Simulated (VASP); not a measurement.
Bi2Te3, 5 atoms in the cell. The structure is hexagonal, space group P-6m2 (No. 187). The conventional cell has a = 7.026 Å, b = 7.026 Å, c = 4.502 Å, α = 90.00°, β = 90.00°, γ = 120.00°. Within 4.1 Å of Bi (site symmetry -6m2) lie 6 Te at 3.14 Å. Within 4.7 Å of Bi (site symmetry -6m2) lie 6 Te at 3.52 Å and 8 Bi at 4.50 to 4.64 Å. Within 4.1 Å of Te (site symmetry mm2) lie 4 Bi at 3.14 to 3.52 Å and 4 Te at 3.24 to 3.79 Å. The cell was generated, and may not be a known phase.

| Item | Value |
| --- | --- |
| Program | VASP 6.6.1 |
| Task | single point |
| Functional | PBE |
| Potentials or basis | VASP PAW PBE potentials, release 64 (Bi_d, Te) |
| Cutoff | 520 eV |
| k mesh | 6 × 6 × 4 |
| Occupations | gaussian, width 0.1 eV |
| Spin | no spin polarisation |
| Dipole correction | no |
| Further INCAR settings | ALGO = Fast; EDIFF = 1e-06; NBANDS = 32 |

Potentials or basis: VASP PAW PBE potentials, release 64 (Bi_d, Te).

The run is started by

```sh
$ cat potpaw_PBE.64/Bi_d/POTCAR potpaw_PBE.64/Te/POTCAR > POTCAR
$ mpirun -np 1 vasp_std > vasp.out
```

Hardware: 1 thread of Oxide Virtual Turin-like Processor, on a shared host.

Question: How long does it take, and how much memory?

Answer: Run time: 110 s on 1 thread of Oxide Virtual Turin-like Processor (shared host), peak memory 0.34 GiB. Counts: scf iterations 14, k points 21.
